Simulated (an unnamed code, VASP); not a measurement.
## KI in VASP and in the unnamed code

POSCAR

```
KI
1.0
    0.0000000000      3.5442850250      3.5442850250
    3.5442850250      0.0000000000      3.5442850250
    3.5442850250      3.5442850250      0.0000000000
K I
1 1
Direct
    0.0000000000      0.0000000000      0.0000000000
    0.5000000000      0.5000000000      0.5000000000
```

Contents of INCAR.step1:

```
PREC = Accurate ; ENCUT = 520
EDIFF = 1E-5 ; ISMEAR = 0
SIGMA = 0.01 ; LREAL = F
LASPH = T ; NELM = 60
ALGO = Normal ; ISIF = 2
LWAVE = T ; LCHARG = F
GGA = PE ; NBANDS = 15
```

INCAR.step2

```
PREC = Accurate ; ENCUT = 520
EDIFF = 1E-6 ; ISMEAR = 0
SIGMA = 0.01 ; LREAL = F
LASPH = T ; NELM = 60
ALGO = Normal ; ISIF = 2
LWAVE = F ; LCHARG = F
GGA = PE ; LHFCALC = T
AEXX = 0.05 ; HFSCREEN = 0.3
PRECFOCK = Normal ; ISTART = 1
NBANDS = 15
```

The input KPOINTS:

```
Automatic mesh
0
Gamma
  4 4 4
```

Input for the unnamed code:

```yaml
crystal:
  lattice:
    - [0.0, 3.544285025, 3.544285025]
    - [3.544285025, 0.0, 3.544285025]
    - [3.544285025, 3.544285025, 0.0]
  atoms:
    - { symbol: K, position: [0.0, 0.0, 0.0] }
    - { symbol: I, position: [0.5, 0.5, 0.5] }
kpoints:
  mp_grid: { grid: [4, 4, 4] }
hamiltonian:
  xc: { exchange: pbe, correlation: pbe, exx: { coeff: 0.05, omega: 0.3 } }
scf:
  occupations: { method: fixed }
  n_extra_bands: 4
output:
  forces: true
  stress: true
  eigenvalues: true
```

Alike in both runs: task single point; functional PBE-based screened hybrid with a share of 0.05 of exact exchange and HFSCREEN = 0.3; k mesh 4 × 4 × 4; no spin polarisation.

```csv
,VASP,unnamed code
version,VASP 6.6.1,unnamed code
potentials or method,"VASP PAW PBE potentials, release 64 (K_sv, I)",plane waves
plane-wave cutoff (eV),520,420
occupations,"gaussian, width 0.01 eV",fixed
valence electrons in the cell,16,26
```

```csv
,VASP,unnamed code,unnamed code less VASP
gap on the k mesh at the Fermi level (eV),4.09,4.10,+0.006
pressure (GPa),0.5,0.4,-0.02
```

VASP's potentials were made for PBE, not for PBE-based screened hybrid. VASP's potentials hold 16 valence electrons a cell and the unnamed code's 26, so a difference there can come from the potentials and not from the codes. The unnamed code's warnings: stress exchange threshold loose, stress scf threshold loose.

Neither program's run includes spin-orbit coupling.

Cost of the runs:

|  | VASP | unnamed code |
| --- | --- | --- |
| wall time | not given | 26 s |
| run on | 1 core | 4 threads |
| processor | Intel Xeon Platinum 8259CL (Skylake/Cascade Lake) | not recorded |
| launch command | `mpirun -np 1 vasp_std > vasp.out` | `dft run input.yaml --threads 4 --pin off --max-ram 3686MiB --backend cpu --events-out ev --progress --plain --runs-dir out` |

Each run was timed once on a host shared with other jobs, which can slow it. A time includes anything else that the run computed. The unnamed code was a development build. These times show the scale of the cost.
